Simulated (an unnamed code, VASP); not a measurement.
**SnS2: VASP beside the unnamed code**

```xyz
3
Lattice="3.6390 0.0000 0.0000 -1.8195 3.1515 0.0000 0.0000 0.0000 5.8680" Properties=species:S:1:pos:R:3 pbc="T T T"
Sn    0.0000    0.0000    0.0000
S     0.0000    2.1010    1.4670
S     1.8195    1.0505    4.4010
```

Alike in both runs: task relaxation of cell and atoms; functional PBE; k mesh 6 × 6 × 4; no spin polarisation.

```csv
,VASP,unnamed code
version,VASP 6.6.1,unnamed code
potentials or method,"VASP PAW PBE potentials, release 64 (Sn_d, S), cutoff 500 eV","plane waves, PAW"
occupations,"gaussian, width 0.01 eV",fixed
valence electrons in the cell,26,26
```

The unnamed code gave:

| Property | Result |
| --- | --- |
| relaxed volume (Å³/atom) | 27.62 |
| relaxed length of the cell vector where the two differ most in proportion (Å) | 6.973 |

**Question.** What did VASP give for the same quantities?

**Answer.** Relaxed volume (Å³/atom): 26.30; relaxed length of the cell vector where the two differ most in proportion (Å): 6.633.

One of these differences is far larger than is usual between the two programs; its cause wasn't traced.

Noted on VASP's run: the volume moved by over 15 %.
